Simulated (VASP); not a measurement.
# Sn (I4_1/amd) in VASP: further runs, part 2 of 2

VASP 6.6.1. Earlier steps stand in the parts before.

### 3 Vibrations by perturbation theory, LDA

Contents of INCAR:

```
ALGO = Normal
EDIFF = 1E-8
ENCUT = 520
GGA = CA
IBRION = 8
ISIF = 2
ISMEAR = -1
LASPH = True
LCHARG = True
LREAL = False
LWAVE = False
NBANDS = 21
NELM = 60
NSW = 1
PREC = Accurate
SIGMA = 0.05
```

Contents of KPOINTS:

```
k-points
0
Gamma
  7 7 7
```

Contents of POSCAR:

```
Sn
1.0
   -2.9401404553      2.9401404553      1.5993019889
    2.9401404553     -2.9401404553      1.5993019889
    2.9401404553      2.9401404553     -1.5993019889
Sn
2
Direct
    0.0000000000      0.0000000000      0.0000000000
    0.7500000000      0.2500000000      0.5000000000
```

Potentials or basis: VASP PAW LDA potentials, release 64 (Sn_d).

Started as:

```bash
> cat potpaw_LDA.64/Sn_d/POTCAR > POTCAR
> mpirun -np 1 vasp_std > vasp.out
```

OUTCAR:

```text
EDIFF = 1E-8
   ENCUT = 520
   GGA = CA
   IBRION = 8
   ISIF = 2
   ISMEAR = -1
   LASPH = True
   LREAL = False
   NELM = 60
   NSW = 1
   PREC = Accurate

 ion  position               nearest neighbor table
   1  0.000  0.000  0.000-   2 3.05   2 3.05   2 3.05   2 3.05
   2  0.750  0.250  0.500-   1 3.05   1 3.05   1 3.05   1 3.05

  LATTYP: Found a body centered tetragonal cell.
 ALAT       =     5.8802809106
 C/A-ratio  =     0.5439542815

  Lattice vectors:

 A1 = (  -2.9401404553,   2.9401404553,   1.5993019889)
 A2 = (   2.9401404553,  -2.9401404553,   1.5993019889)
 A3 = (   2.9401404553,   2.9401404553,  -1.5993019889)

Analysis of symmetry for initial positions (statically):
=====================================================================
 Subroutine PRICEL returns:
 Original cell was already a primitive cell.

 Routine SETGRP: Setting up the symmetry group for a
 body centered tetragonal supercell.

 Subroutine GETGRP returns: Found 16 space group operations
 (whereof  8 operations were pure point group operations)
 out of a pool of 16 trial point group operations.

The static configuration has the point symmetry D_2d.
 The point group associated with its full space group is D_4h.

Analysis of symmetry for dynamics (positions and initial velocities):
=====================================================================
 Subroutine PRICEL returns:
 Original cell was already a primitive cell.

 Routine SETGRP: Setting up the symmetry group for a
 body centered tetragonal supercell.

 Subroutine GETGRP returns: Found 16 space group operations
 (whereof  8 operations were pure point group operations)
 out of a pool of 16 trial point group operations.

The dynamic configuration has the point symmetry D_2d.
 The point group associated with its full space group is D_4h.

 Subroutine INISYM returns: Found 16 space group operations
 (whereof  8 operations are pure point group operations),
 and found     1 'primitive' translations

----------------------------------------------------------------------------------------

                                     Primitive cell

  volume of cell :      55.3002

  direct lattice vectors                    reciprocal lattice vectors
    -2.940140455  2.940140455  1.599301989     0.000000000  0.170059903  0.312636390
     2.940140455 -2.940140455  1.599301989     0.170059903  0.000000000  0.312636390
     2.940140455  2.940140455 -1.599301989     0.170059903  0.170059903  0.000000000

  length of vectors
     4.454954393  4.454954393  4.454954393     0.355895888  0.355895888  0.240501021

  position of ions in fractional coordinates (direct lattice)
     0.000000000  0.000000000  0.000000000
     0.750000000  0.250000000  0.500000000

  ion indices of the primitive-cell ions
   primitive index   ion index
                 1           1
                 2           2
[... 133 lines left out ...]
      3     -13.9400      2.00000
      4     -13.9264      2.00000
      5     -13.7828      2.00000
      6     -13.7828      2.00000
[... 565 lines left out ...]
     20      17.5829      0.00000
     21      17.6661      0.00000

 [... further k-points ...]

------------------------ aborting loop because EDIFF is reached ----------------------------------------

  FORCE on cell =-STRESS in cart. coord.  units (eV):
  Direction    XX          YY          ZZ          XY          YZ          ZX
  --------------------------------------------------------------------------------------
  -------------------------------------------------------------------------------------
  Total       -1.1247036     -1.1247036     -0.8876990      0.0000000      0.0000000      0.0000000
  in kB      -32.5853254    -32.5853254    -25.7187404      0.0000000      0.0000000      0.0000000
  external PRESSURE =     -30.2964637 kB  Pullay stress =       0.0000000 kB

 VOLUME and BASIS-vectors are now :
 -----------------------------------------------------------------------------
  energy-cutoff  :      520.00
  volume of cell :       55.30
      direct lattice vectors                 reciprocal lattice vectors
    -2.940140455  2.940140455  1.599301989     0.000000000  0.170059903  0.312636390
     2.940140455 -2.940140455  1.599301989     0.170059903  0.000000000  0.312636390
     2.940140455  2.940140455 -1.599301989     0.170059903  0.170059903  0.000000000

 POSITION                                       TOTAL-FORCE (eV/Angst)
 -----------------------------------------------------------------------------------
      0.00000      0.00000      0.00000         0.000000     -0.000000     -0.000000
      0.00000      2.94014      0.79965        -0.000000      0.000000      0.000000
 -----------------------------------------------------------------------------------
    total drift:                               -0.000000      0.000000     -0.000000

  FREE ENERGIE OF THE ION-ELECTRON SYSTEM (eV)
  ---------------------------------------------------
  free  energy   TOTEN  =        -8.9832439911 eV

  energy  without entropy=       -8.9737343826  energy(sigma->0) =       -8.97848919

[... ionic steps 2 to 3 ...]

--------------------------------------- Ionic step        4  -------------------------------------------

------------------------ aborting loop because EDIFF is reached ----------------------------------------

[... ionic steps 5 to 5 ...]

--------------------------------------- Ionic step        6  -------------------------------------------

 Free energy of the ion-electron system (eV)
  ---------------------------------------------------
  ---------------------------------------------------
  free energy    TOTEN  =        -0.21308587 eV

  energy without entropy =       -0.21308587

------------------------ aborting loop because EDIFF is reached ----------------------------------------

 INTERNAL STRAIN TENSOR  FOR ION    1  DIRECTION 3   (eV/Angst):
 -----------------------------------------------------------------------------
    -2.52062  0.00000  0.00000
     0.00000  2.51810  0.00000
     0.00000  0.00000 -0.00540

 INTERNAL STRAIN TENSOR FOR ION    2 for displacements in x,y,z  (eV/Angst):
          X           Y           Z          XY          YZ          ZX
  --------------------------------------------------------------------------------
  x     0.00000     0.00000     0.00000     0.00000     0.00000     1.70654
  y     0.00000     0.00000     0.00000     0.00000    -1.43533     0.00000
  z     2.51936    -2.51936     0.00000     0.00000     0.00000     0.00000

 SECOND DERIVATIVES (NOT SYMMETRIZED)
 ------------------------------------
               1X          1Y          1Z          2X          2Y          2Z
  1X    -2.683619    0.000000    0.000000    2.683619    0.000000    0.000000
  1Y     0.000000   -2.683619    0.000000    0.000000    2.683619    0.000000
  1Z     0.000000    0.000000    0.000270    0.000000    0.000000   -0.000270
  2X     2.683619    0.000000    0.000000   -2.683619    0.000000    0.000000
  2Y     0.000000    2.683619    0.000000    0.000000   -2.683619    0.000000
  2Z     0.000000    0.000000   -0.000270    0.000000    0.000000    0.000270

 Eigenvectors and eigenvalues of the dynamical matrix
 ----------------------------------------------------

   1 f  =    3.324165 THz    20.886342 2PiTHz  110.882193 cm-1    13.747634 meV
             X         Y         Z           dx          dy          dz
      0.000000  0.000000  0.000000     0.000000    0.707107    0.000000
      0.000000  2.940140  0.799651     0.000000   -0.707107    0.000000
[... 16 lines left out ...]
   5 f  =    0.000000 THz     0.000000 2PiTHz    0.000000 cm-1     0.000000 meV
             X         Y         Z           dx          dy          dz
      0.000000  0.000000  0.000000    -0.707107    0.000000    0.000000
      0.000000  2.940140  0.799651    -0.707107    0.000000    0.000000

   6 f/i=    0.033320 THz     0.209359 2PiTHz    1.111451 cm-1     0.137802 meV
             X         Y         Z           dx          dy          dz
      0.000000  0.000000  0.000000     0.000000    0.000000    0.707107
      0.000000  2.940140  0.799651     0.000000    0.000000   -0.707107

--------------------------------------------------------------------------------------------------------

 ELASTIC MODULI CONTR FROM IONIC RELAXATION (kBar)
 Direction    XX          YY          ZZ          XY          YZ          ZX
 --------------------------------------------------------------------------------
 XX          -0.0000      0.0000      0.0000      0.0000     -0.0000      0.0000
 YY           0.0000     -0.0000      0.0000      0.0000      0.0000     -0.0000
 ZZ           0.0000      0.0000      0.0000      0.0000      0.0000      0.0000
 XY           0.0000      0.0000      0.0000      0.0000      0.0000      0.0000
 YZ          -0.0000      0.0000      0.0000      0.0000    -22.2416     -0.0000
 ZX           0.0000     -0.0000      0.0000      0.0000     -0.0000    -31.4408
 --------------------------------------------------------------------------------
```

stdout:

```text
POSCAR found type information on POSCAR Sn
 POSCAR found :  1 types and       2 ions
 scaLAPACK will be used
 LDA part: xc-table for (Slater(with rela. corr.)+CA(PZ))
 , standard interpolation
 POSCAR, INCAR and KPOINTS ok, starting setup
 FFT: planning ... GRIDC
 FFT: planning ... GRID_SOFT
 FFT: planning ... GRID
 WAVECAR not read
 entering main loop
 Linear response reoptimize wavefunctions to high precision
 Linear response DOF=           2
 Linear response progress:
 first order change of Fermi-energy   0.11620E-04
 force on displaced ion       1 direction 1 :  -2.684   0.000   0.000
 Linear response progress:
 first order change of Fermi-energy  -0.97206E-04
 force on displaced ion       1 direction 3 :  -0.000  -0.000   0.000
 Linear response finished
```

It took 6.1 min on 1 thread of Intel Xeon Platinum 8488C (Sapphire Rapids), shared host; peak memory 0.35 GiB.

Results:

```yaml
Highest_phonon_frequency_at_Γ: 111 cm⁻¹
```

Phonon frequencies in cm⁻¹ (negative: imaginary):
```tsv
q point	frequencies
(0.000, 0.000, 0.000)	-1 0 0 0 111 111
```

Caveat: the cell stands under pressure or tension, which shifts response properties; spin-orbit coupling is left out, which moves the levels of the heavy elements.

### 4 Single point, BLYP+D3(BJ), collinear spin

POSCAR is that of step 3.

Contents of INCAR.step1:

```
SYSTEM = Sn
AGGAC = 1.0
AGGAX = 1.0
ALDAC = 0.0
ALDAX = 1.0
ALGO = Fast
EDIFF = 1E-6
ENCUT = 520
GGA = B5
ISIF = 2
ISMEAR = -1
ISPIN = 2
IVDW = 12
LASPH = .True.
LCHARG = .True.
LREAL = .False.
LWAVE = .False.
MAGMOM = 0.11 0.38
NBANDS = 25
NELM = 150
PREC = Accurate
SIGMA = 0.15
VDW_A1 = 0.4298
VDW_A2 = 4.2359
VDW_S6 = 1.0
VDW_S8 = 2.6996
```

Contents of KPOINTS.step1:

```
k-points
0
Gamma
  9 9 9
  0 0 0
```

Contents of INCAR.step2:

```
SYSTEM = Sn
AGGAC = 1.0
AGGAX = 1.0
ALDAC = 0.0
ALDAX = 1.0
ALGO = Fast
EDIFF = 1E-6
ENCUT = 520
GGA = B5
ICHARG = 11
ISIF = 2
ISMEAR = -5
ISPIN = 2
IVDW = 12
LASPH = .True.
LCHARG = .False.
LORBIT = 10
LREAL = .False.
LWAVE = .False.
MAGMOM = 0.11 0.38
NEDOS = 1001
NELM = 150
PREC = Accurate
SIGMA = 0.15
VDW_A1 = 0.4298
VDW_A2 = 4.2359
VDW_S6 = 1.0
VDW_S8 = 2.6996
```

Contents of KPOINTS.step2:

```
k-points
0
Gamma
  14 14 14
  0 0 0
```

Potentials or basis: VASP PAW PBE potentials, release 64 (Sn_d).

Started as:

```bash
> cat potpaw_PBE.64/Sn_d/POTCAR > POTCAR
> cp INCAR.step1 INCAR
> cp KPOINTS.step1 KPOINTS
> mpirun -np 1 vasp_std > vasp.out
> cp INCAR.step2 INCAR
> cp KPOINTS.step2 KPOINTS
> mpirun -np 1 vasp_std > vasp.out
```

It took 5.5 min on 1 thread of Intel Xeon 6975P-C (Granite Rapids), shared host; peak memory 0.48 GiB.

It converged, with:

```
Net moment                                            : 0.00 μB per cell
Valence electrons inside the program's atomic spheres : Sn 12.25
Dispersion energy per atom                            : -0.916 eV
```

Levels at points of the mesh, in eV from the Fermi level:
Spin up:
```tsv
k point	band 10	band 11	band 12	band 13	band 14	band 15	band 16	band 17	band 18
(0.00, 0.00, 0.00)	-21.13	-11.00	-3.88	-1.92	-1.92	3.41	6.01	6.01	6.59
(0.50, 0.00, 0.00)	-21.19	-6.97	-5.35	-2.37	-1.65	-1.09	2.52	2.75	4.55
(0.50, 0.50, 0.00)	-21.25	-8.82	-8.82	0.59	0.59	1.59	1.59	5.90	5.90
(0.50, 0.50, 0.50)	-21.31	-7.60	-7.60	-4.57	-4.57	5.00	5.00	8.98	8.98
```
Spin down:
```
           k point  band 11  band 12  band 13  band 14  band 15  band 16  band 17  band 18
(0.00, 0.00, 0.00)   -11.00    -3.88    -1.92    -1.92     3.41     6.01     6.01     6.59
(0.50, 0.00, 0.00)    -6.97    -5.35    -2.37    -1.65    -1.09     2.52     2.75     4.55
(0.50, 0.50, 0.00)    -8.82    -8.82     0.59     0.59     1.59     1.59     5.90     5.90
(0.50, 0.50, 0.50)    -7.60    -7.60    -4.57    -4.57     5.00     5.00     8.98     8.98
```

Caveat: three body term missing; the PAW data sets were made with another functional, which shifts forces and pressure a little; spin-orbit coupling is left out, which moves the levels of the heavy elements; tetrahedron occupations give inexact forces and stress in metals.

### 5 Elastic constants, PBE

Contents of INCAR:

```
SYSTEM = Sn
PREC = Accurate
ENCUT = 600
EDIFF = 1E-8
ISMEAR = -1
SIGMA = 0.05
LREAL = .FALSE.
LASPH = .TRUE.
NELM = 60
ALGO = Normal
ISIF = 3
LWAVE = .FALSE.
LCHARG = .TRUE.
GGA = PE
NBANDS = 21
IBRION = 6
NFREE = 2
POTIM = 0.015
NSW = 1
```

Contents of KPOINTS:

```
Automatic mesh
0
G
  7 7 7
  0 0 0
```

POSCAR is that of step 4.

Potentials or basis: VASP PAW PBE potentials, release 64 (Sn_d).

Started as:

```bash
> cat potpaw_PBE.64/Sn_d/POTCAR > POTCAR
> mpirun -np 1 vasp_std > vasp.out
```

OUTCAR:

```text
SYSTEM = Sn
   PREC = Accurate
   ENCUT = 600
   EDIFF = 1E-8
   ISMEAR = -1
   LREAL = .FALSE.
   LASPH = .TRUE.
   NELM = 60
   ISIF = 3
   GGA = PE
   IBRION = 6
   NFREE = 2
   POTIM = 0.015
   NSW = 1

 ion  position               nearest neighbor table
   1  0.000  0.000  0.000-   2 3.05   2 3.05   2 3.05   2 3.05
   2  0.750  0.250  0.500-   1 3.05   1 3.05   1 3.05   1 3.05

  LATTYP: Found a body centered tetragonal cell.
[... 1046 lines left out ...]
      0.000000  0.000000  0.000000     0.000000    0.707107    0.000000
      0.000000  2.940140  0.799651     0.000000    0.707107    0.000000

   6 f/i=    0.000000 THz     0.000000 2PiTHz    0.000000 cm-1     0.000000 meV
             X         Y         Z           dx          dy          dz
      0.000000  0.000000  0.000000     0.000000    0.000000    0.707107
      0.000000  2.940140  0.799651     0.000000    0.000000    0.707107

--------------------------------------------------------------------------------------------------------

 ELASTIC MODULI CONTR FROM IONIC RELAXATION (kBar)
 Direction    XX          YY          ZZ          XY          YZ          ZX
 --------------------------------------------------------------------------------
 XX       -4418.6556   4418.6556      0.0000      0.0000     -0.0000      0.0000
 YY        4418.6556  -4418.6556      0.0000      0.0000      0.0000      0.0000
 ZZ           0.0000      0.0000      0.0000      0.0000      0.0000      0.0000
 XY           0.0000      0.0000      0.0000      0.0000      0.0000      0.0000
 YZ          -0.0000      0.0000      0.0000      0.0000    -36.8796      0.0000
 ZX           0.0000      0.0000      0.0000      0.0000      0.0000    -36.8795
 --------------------------------------------------------------------------------

 TOTAL ELASTIC MODULI (kBar)
 Direction    XX          YY          ZZ          XY          YZ          ZX
 --------------------------------------------------------------------------------
 XX       -3163.7340   4429.5095    310.7956      0.0000     -0.0000      0.0000
 YY        4429.5095  -3163.7340    310.7956      0.0000      0.0000      0.0000
 ZZ         310.7956    310.7956    945.6749      0.0000     -0.0000      0.0000
 XY           0.0000      0.0000      0.0000     87.5091      0.0000      0.0000
 YZ          -0.0000      0.0000     -0.0000      0.0000    212.0609      0.0000
 ZX           0.0000      0.0000      0.0000      0.0000      0.0000    212.0610
 --------------------------------------------------------------------------------
```

OSZICAR:

```text
N       E                     dE             d eps       ncg     rms          rms(c)
DAV:   1     0.232883400855E+03    0.23288E+03   -0.15652E+04  1698   0.228E+03
DAV:   2     0.161953817808E+02   -0.21669E+03   -0.21228E+03  1695   0.482E+02
DAV:   3    -0.687423003010E+01   -0.23070E+02   -0.22874E+02  1980   0.139E+02
[... 199 lines left out ...]
DAV:   2    -0.763665633707E+01   -0.84170E-02   -0.84936E-02  3743   0.253E+00    0.575E-02
DAV:   3    -0.763669740771E+01   -0.41071E-04   -0.58196E-04  3262   0.219E-01    0.447E-02
DAV:   4    -0.763669799522E+01   -0.58751E-06   -0.57058E-05  3753   0.911E-02    0.143E-02
DAV:   5    -0.763669868950E+01   -0.69428E-06   -0.43465E-06  3626   0.173E-02    0.116E-03
DAV:   6    -0.763669851589E+01    0.17362E-06   -0.29590E-07  3178   0.670E-03    0.525E-04
DAV:   7    -0.763669852214E+01   -0.62550E-08   -0.19299E-08  2202   0.141E-03
  17 F= -.76366985E+01 E0= -.76319194E+01  d E =-.955829E-02
```

stdout:

```text
POSCAR found type information on POSCAR Sn
 POSCAR found :  1 types and       2 ions
 scaLAPACK will be used
 LDA part: xc-table for (Slater+PW92), standard interpolation
 POSCAR, INCAR and KPOINTS ok, starting setup
 FFT: planning ... GRIDC
 FFT: planning ... GRID_SOFT
 FFT: planning ... GRID
 WAVECAR not read
 entering main loop
 Found     2 degrees of freedom:
 Adding 6 more for cell shape distortion
 Finite differences POTIM= 0.01500 DOF=   8
 bond charge predicted
 Finite differences progress:
 bond charge predicted
 Finite differences progress:
 bond charge predicted
 Finite differences progress:
 bond charge predicted
 Finite differences progress:
 bond charge predicted
 Finite differences progress:
 bond charge predicted
 Finite differences progress:
 bond charge predicted
 Finite differences progress:
 bond charge predicted
 Finite differences progress:
 bond charge predicted
 Finite differences progress:
 bond charge predicted
 Finite differences progress:
 bond charge predicted
 Finite differences progress:
 bond charge predicted
 Finite differences progress:
 bond charge predicted
 Finite differences progress:
 bond charge predicted
 Finite differences progress:
 bond charge predicted
 Finite differences progress:
 bond charge predicted
 Finite differences progress:
```

Run time: 28 min. Hardware: 1 thread of Intel Xeon 8259CL, shared host; peak memory 0.37 GiB.

What came out:

| Item | Value |
| --- | --- |
| Voigt bulk modulus | 54 GPa |
| Highest phonon frequency at Γ | 121 cm⁻¹ |

Phonon frequencies in cm⁻¹ (negative: imaginary):
```
              q point       frequencies
(0.000, 0.000, 0.000)  0 0 0 16 121 121
```

Elastic tensor in Voigt notation (GPa, in the Cartesian axes of the cell as first typed):
```
-315  444   32    0    0    0
 444 -315   32    0    0    0
  32   32   96    0    0    0
   0    0    0   21    0    0
   0    0    0    0   21    0
   0    0    0    0    0    9
```

Clamped-ion elastic tensor (GPa):
```
127   2  32   0   0   0
  2 127  32   0   0   0
 32  32  96   0   0   0
  0   0   0  25   0   0
  0   0   0   0  25   0
  0   0   0   0   0   9
```

Note on the elastic constants: the pressures along x, y and z are 1.0, 1.0 and 1.6 GPa, from the first "in kB" line of OUTCAR. That line isn't among those quoted here. By the convention of its IBRION = 6 tables, VASP leaves the pressure out of the nine constants of the upper-left block (C11, C12, …, C33). The slopes of stress against strain, which give the moduli and decide stability, include it. So each of those nine had the mean of the pressures along its two axes added, and the others, such as C44, are unchanged. For a stress that isn't hydrostatic this is approximate, and the constants may still be off by about 0.6 GPa. That makes C11 −315 GPa in place of −316, and the Voigt bulk modulus 54 GPa in place of 52. The table in the OUTCAR excerpt is as VASP printed it.

Caveat: the cell is under stress, which shifts elastic constants; the elastic tensor has a negative eigenvalue, so either the cell is unstable as it stands or the mesh is too thin; spin-orbit coupling is left out, which moves the levels of the heavy elements.
